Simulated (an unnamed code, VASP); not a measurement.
## Ru in VASP and in the unnamed code

File INCAR:

```
SYSTEM = Ru
ALGO     = Fast           ! electronic algorithm
EDIFF    = 1E-6           ! SCF threshold, eV
ENCUT    = 520            ! plane-wave cutoff, eV
GGA      = CA             ! functional
ISIF     = 2              ! what is computed and relaxed
ISMEAR   = 0              ! smearing method
LASPH    = .True.         ! aspherical terms in the spheres
LCHARG   = .False.        ! write CHGCAR
LREAL    = .False.        ! projectors in reciprocal space
LWAVE    = .False.        ! write WAVECAR
NBANDS   = 21             ! bands
NELM     = 60             ! most SCF steps
PREC     = Accurate       ! precision mode
SIGMA    = 0.15           ! smearing width, eV
```

The input KPOINTS:

```
k-points
0
Gamma
  21 21 10
  0 0 0
```

Contents of POSCAR:

```
Ru
1.0
    2.5670964504      0.0000000000      0.0000000000
   -1.2835482252      2.2231707400      0.0000000000
    0.0000000000      0.0000000000      4.2267610266
Ru
2
Direct
    0.3484468824      0.6968937647      0.2500000000
    0.6515531176      0.3031062353      0.7500000000
```

Input for the unnamed code:

```yaml
crystal:
  lattice:
    - [2.5670964504, 0.0, 0.0]
    - [-1.2835482252, 2.22317074, 0.0]
    - [0.0, 0.0, 4.2267610266]
  atoms:
    - { symbol: Ru, position: [0.3484468824, 0.6968937647, 0.25] }
    - { symbol: Ru, position: [0.6515531176, 0.3031062353, 0.75] }
basis:
  ecutwfc: 420
kpoints:
  mp_grid: { grid: [21, 21, 10] }
hamiltonian:
  xc: lda
  pseudopotentials: { kind: paw, paw: { folder: soft_1 } }
scf:
  occupations: { method: gaussian, width: 0.15 }
output:
  forces: true
  stress: true
  eigenvalues: true
```

Change from the starting cell: mode 5 frozen in at +0.070 Å, equal normal strain along x and y -0.0400.

Alike in both runs: task single point; functional LDA; k mesh 21 × 21 × 10; occupations gaussian, width 0.15 eV; no spin polarisation.

|  | VASP | unnamed code |
| --- | --- | --- |
| version | VASP 6.6.1 | unnamed code |
| potentials or method | VASP PAW LDA potentials, release 64 (Ru_pv) | scalar-relativistic, plane waves, PAW |
| plane-wave cutoff (eV) | 520 | 420 |
| valence electrons in the cell | 28 | 32 |

```tsv
	VASP	unnamed code	unnamed code less VASP
gap on the k mesh at the Fermi level (eV)	none	none	-
pressure (GPa)	39.2	37.6	-1.52
traceless stress, the component that is largest in VASP (GPa)	-15.51	-15.53	-0.020
rms of the force components (eV/Å)	0.671	0.666	-0.0043
```

The unnamed code warns that its potentials were made for another functional, while VASP's fit it. LDA's correlation is that of Perdew and Zunger in VASP and of Perdew and Wang (1992) in the unnamed code. Atom by atom the forces differ by 0.004 eV/Å (rms over components). A gap of «none» marks a metal or a gap that the smearing closes. Both programs put the cell under a high pressure, so it lies far from rest at this level. VASP's potentials hold 28 valence electrons a cell and the unnamed code's 32, so a difference there can come from the potentials and not from the codes.

Run times:

- unnamed code: 28 s of wall time on 1 thread of an Arm Neoverse N1, started by `dft run input.yaml --threads 1 --pin off --max-ram 2048MiB --backend cpu --events-out ev --progress --plain --runs-dir out`.

Each time is that of a single run on a host shared with other jobs, which can slow it. A run may also have computed things that aren't shown. The unnamed code was a development build.
